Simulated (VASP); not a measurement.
A run of VASP 6.6.1 is set up as follows.

INCAR

```
SYSTEM = MgSi10N16
  ALGO = Normal
  EDIFF = 1E-6
  ENCUT = 520
  GGA = PE
  GGA_COMPAT = .FALSE.
  ISIF = 2
  ISMEAR = -1
  LASPH = .TRUE.
  LCHARG = .FALSE.
  LREAL = .FALSE.
  LWAVE = .FALSE.
  NBANDS = 80
  NELECT = 126.0
  NELM = 120
  PREC = Accurate
  SIGMA = 0.01
```

Contents of KPOINTS:

```
k-points
0
G
  1 1 1
  0 0 0
```

POSCAR

```
MgSi10N16
1.0
    7.6633883300      0.0000000000      0.0000000000
   -3.8316941700      6.6366889800      0.0000000000
    0.0000000000      0.0000000000      5.8522780000
Si Mg N
10 1 16
Direct
    0.1948835158      0.8188649515      0.3750042291
    0.8061025193      0.5748404078      0.1232673841
    0.1823344153      0.4118526585      0.3751851843
    0.5648762454      0.7234163021      0.3760462165
    0.7690207299      0.1606575211      0.1230197882
    0.2119218924      0.8445602946      0.8765865190
    0.8085090227      0.5767698338      0.6287982218
    0.1911543931      0.4179136627      0.8743477326
    0.5686331179      0.7254468327      0.8750117476
    0.7712001383      0.1599653085      0.6289677285
    0.4617976174      0.1936447533      0.3845341934
    0.3126190990      0.6739101401      0.3753420463
    0.6790846464      0.3218154424      0.1294772736
    0.9422727520      0.6452707085      0.3753405084
    0.2566522287      0.9545719287      0.1348750008
    0.6887274113      0.7214499601      0.1283507038
    0.4061528731      0.4192691579      0.3800169780
    0.0424667769      0.3077237770      0.1235226693
    0.6839926020      0.0193726119      0.3759761583
    0.3178861261      0.6839642499      0.8751399028
    0.6845510078      0.3236618450      0.6259588147
    0.9512477709      0.6578928157      0.8766034354
    0.2557978790      0.9533705767      0.6169337820
    0.6921412956      0.7245558764      0.6227055516
    0.4218927456      0.4301170371      0.8707029980
    0.0428576714      0.3055937993      0.6263133775
    0.6984646708      0.0172991382      0.8761577970
```

Potentials or basis: VASP PAW PBE potentials, release 64 (Si, Mg, N).

Run with:

```bash
$ cat potpaw_PBE.64/Si/POTCAR potpaw_PBE.64/Mg/POTCAR potpaw_PBE.64/N/POTCAR > POTCAR
$ mpirun -np 1 vasp_gam > vasp.out
```

Question: Predict the largest force.

Answer: 0.152 eV/Å.

Forces on the atoms (eV/Å):
```
Si   0.009 -0.028  0.034
Si   0.011  0.043 -0.005
Si  -0.019 -0.019  0.021
Si   0.011  0.034  0.007
Si   0.017 -0.030 -0.004
Si  -0.001 -0.012 -0.031
Si  -0.016 -0.011  0.002
Si  -0.013 -0.011 -0.004
Si   0.016  0.024  0.004
Si  -0.030  0.001  0.022
Mg   0.004 -0.011 -0.151
N   -0.039  0.019 -0.013
N    0.009  0.009  0.000
N    0.003  0.031  0.003
N    0.003  0.019  0.026
N   -0.003 -0.024 -0.014
N    0.031 -0.022  0.006
N    0.002  0.000  0.015
N    0.010 -0.009  0.002
N   -0.010  0.004  0.018
N    0.000 -0.022 -0.020
N   -0.003  0.018  0.020
N    0.012  0.002  0.000
N   -0.005 -0.012  0.013
N    0.009 -0.018  0.044
N   -0.013  0.008  0.000
N    0.004  0.018  0.004
```

Caveat: the k points lie up to 1.07 Å⁻¹ apart; the cell carries a net charge on a neutralising background, which shifts energy and pressure.

Time and hardware: the PBE single point behind this (27 atoms in its input) took 45 s on one MPI rank of Intel Xeon 6975P-C (Granite Rapids). The host was shared with other jobs.
